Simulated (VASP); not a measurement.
Runs of VASP 6.6.1 on CeO3 (ReO3 type). The structure is that of space group Pm-3m (No. 221), or close to it. The cells are those of the table. 

| cell | gap on the mesh (eV) | pressure (GPa) |
| --- | --- | --- |
| a = 4.250 Å, 4 atoms | none | 3.2 |
| a = 4.280 Å, 4 atoms | none | (b) |
| a = 4.396 Å, 4 atoms | none | -1.8 |
| a = 4.367 Å, 4 atoms | none | -1.0 |
| a = 4.339 Å, 4 atoms | none | (a) |
| a = 4.309 Å, 4 atoms | none | 0.9 |
| a = 4.424 Å, 4 atoms | none | -2.6 |

Alike in all rows: task single point; level PBE; potentials or basis VASP PAW PBE potentials, release 64 (Ce, O); no spin polarisation; k mesh 9 × 9 × 9; cutoff (eV) 520; smearing fermi-dirac 0.0612256 eV.

Question: Fill in the values left out.

Answer: (a) -0.1; (b) 2.0.

Caveats: spin-orbit coupling is left out, which moves the levels of the heavy elements; the run has no spin polarisation; without U or exact exchange the f levels are misplaced, which can close gaps and shift moments and volumes.

A k mesh can miss the band edges, and the runs leave out spin-orbit coupling on Ce.

A gap of «none» marks levels without a gap at the run's occupations.

Timing: 7 timed runs behind this (PBE single point; inputs of 4 atoms) needed 53 to 80 s of wall time each (median 58 s), on one MPI rank of Intel Xeon Platinum 8488C (Sapphire Rapids). Launch command: `mpirun -np 1 vasp_std > vasp.out`. The hosts were shared with other jobs, which can slow a run.
